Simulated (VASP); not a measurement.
## Ga2B: relaxation of cell and atoms with PBE

Crystal: Ga2B.

```
Ga B
1.0
     3.28095    0.00000    0.00000
    -1.64047    2.84138    0.00000
     0.00000    0.00000    4.63234
Ga B
2 1
Direct
  0.33333 0.66667 0.50000
  0.66667 0.33333 0.50000
  0.00000 0.00000 0.50000
```

The cell was generated, and may not be a known phase.

* Program: VASP 6.6.1
* Task: relaxation of cell and atoms
* Functional: PBE
* Potentials or basis: VASP PAW PBE potentials, release 64 (Ga_d, B)
* Cutoff: 500 eV
* k mesh: 6 × 6 × 4
* Occupations: gaussian, width 0.1 eV
* Spin: no spin polarisation
* Dipole correction: no
* Further INCAR settings: ALGO = Normal; EDIFF = 1e-07; IBRION = 2; EDIFFG = -0.04; NSW = 90; ISIF = 3

| Item | Value |
| --- | --- |
| Relaxed volume | 23.05 Å³/atom |
| Relaxed cell | a = 4.156 Å, b = 4.156 Å, c = 4.623 Å, α = 90.00°, β = 90.00°, γ = 120.00° |
| Space group after relaxing (to 0.1 Å) | P6/mmm (No. 191) |
| Energy gained by relaxing | 2948.6 meV/atom |
| Ionic steps | 6 |
| Pressure after relaxing | 0.1 GPa |
| Band gap on the k mesh | zero (an odd number of electrons rules out a gap without spin polarisation) |

Stress tensor (GPa, compression positive):
```
 0.16  0.00  0.00
 0.00  0.16  0.00
 0.00  0.00 -0.04
```

Step by step:
```
step  energy change (eV)  largest force (eV/Å)  pressure (GPa)  volume (Å³)
   1              0.0000                0.0000          115.15        43.18
   2             -1.8048                0.0000          -30.67       131.72
   3             -8.5558                0.0000           -5.65        80.56
   4             -8.7043                0.0000           -4.25        77.19
   5             -8.8446                0.0000           -0.46        69.89
   6             -8.8458                0.0000            0.09        69.15
```

Final structure:
```
Ga B
1.0
     4.15601    0.00000    0.00000
    -2.07800    3.59921    0.00000
     0.00000    0.00000    4.62276
Ga B
2 1
Direct
  0.33333 0.66667 0.50000
  0.66667 0.33333 0.50000
  0.00000 0.00000 0.50000
```

Levels at points of the mesh, in eV from the Fermi level:
| k point | band 13 | band 14 | band 15 | band 16 | band 17 | band 18 |
| --- | --- | --- | --- | --- | --- | --- |
| (0.00, 0.00, 0.00) | -1.35 | -1.35 | -0.49 | -0.11 | -0.11 | 1.54 |
| (0.50, 0.00, 0.00) | -4.06 | -2.15 | 0.12 | 1.01 | 4.21 | 4.72 |
| (0.00, 0.00, 0.50) | -1.30 | -1.30 | -0.31 | 0.00 | 0.00 | 1.82 |
| (0.50, 0.00, 0.50) | -3.98 | -1.97 | -0.92 | -0.61 | 3.46 | 5.16 |

It took 86 s on 1 thread of Intel(R) Xeon(R) Processor (Emerald Rapids), on a shared host, peak memory 0.16 GiB.

Caveat: the k points lie up to 0.34 Å⁻¹ apart in the final cell, too coarse for converged energies and pressures of a metal; the volume moved by over 15 % at a fixed basis, so the end points are rough.
